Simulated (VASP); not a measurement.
Write the native input for VASP 6.6.1 that does the following.

| Property | Result |
| --- | --- |
| Task | single point |
| Functional | LDA |
| Potentials or basis | VASP PAW LDA potentials, release 64 (Si) |
| Cutoff | 400 eV |
| k mesh | 2 × 2 × 2 |
| Occupations | gaussian, width 0.05 eV |
| Spin | no spin polarisation |
| Dipole correction | no |
| Further INCAR settings | ALGO = Normal; EDIFF = 1e-06; NBANDS = 48 |

The structure of Si (a cell with a defect) lies in POSCAR:

```
Si
1.0
    0.0000000000      5.4300000000      5.4300000000
    5.4300000000      0.0000000000      5.4300000000
    5.4300000000      5.4300000000      0.0000000000
Si
17
Direct
   -0.0115257827     -0.0117718232     -0.0116484346
    0.1134709945      0.1127811234      0.1129825967
    0.0070120626      0.0064306630      0.4808730203
    0.1256601289      0.1254264273      0.6148792818
    0.0070368324      0.4806688766      0.0066173112
    0.1256422652      0.6147417127      0.1256046961
    0.0104108656      0.4968171271      0.4970099448
    0.1469015654      0.6171531308      0.6173621547
    0.4813691529      0.0063654696      0.0065290055
    0.6150083794      0.1253588398      0.1255350829
    0.4970478821      0.0101802947      0.4969044199
    0.6177738490      0.1463926335      0.6171578269
    0.4970591160      0.4967425414      0.0103265193
    0.6178062615      0.6169790055      0.1465552486
    0.5151883978      0.5146767956      0.5148445672
    0.6399608656      0.6397490792      0.6398837017
    0.7776763352      0.7772330571      0.7773906998
```

One way to write it, as run:

INCAR

```
PREC = Accurate
ENCUT = 400
EDIFF = 1E-6
ISMEAR = 0
SIGMA = 0.05
LREAL = F
LASPH = T
NELM = 120
ALGO = Normal
ISIF = 2
LWAVE = F
LCHARG = F
NBANDS = 48
GGA_COMPAT = F
```

KPOINTS

```
Automatic mesh
0
Gamma
  2 2 2
```

Potentials or basis: VASP PAW LDA potentials, release 64 (Si).

Launch:

```sh
$ cat potpaw_LDA.64/Si/POTCAR > POTCAR
$ mpirun -np 1 vasp_std > vasp.out
```

Results of the run:

```yaml
Pressure: 1.3 GPa
Largest_force: 0.675 eV/Å
Band_gap_on_the_k_mesh: zero (bands 34 and 35 overlap by 0.08 eV)
```

Caveat: the k points lie up to 0.50 Å⁻¹ apart.

Wall time 120 s on 1 thread of Intel(R) Xeon(R) Processor (Emerald Rapids), with other jobs on the host, peak memory 0.27 GiB.
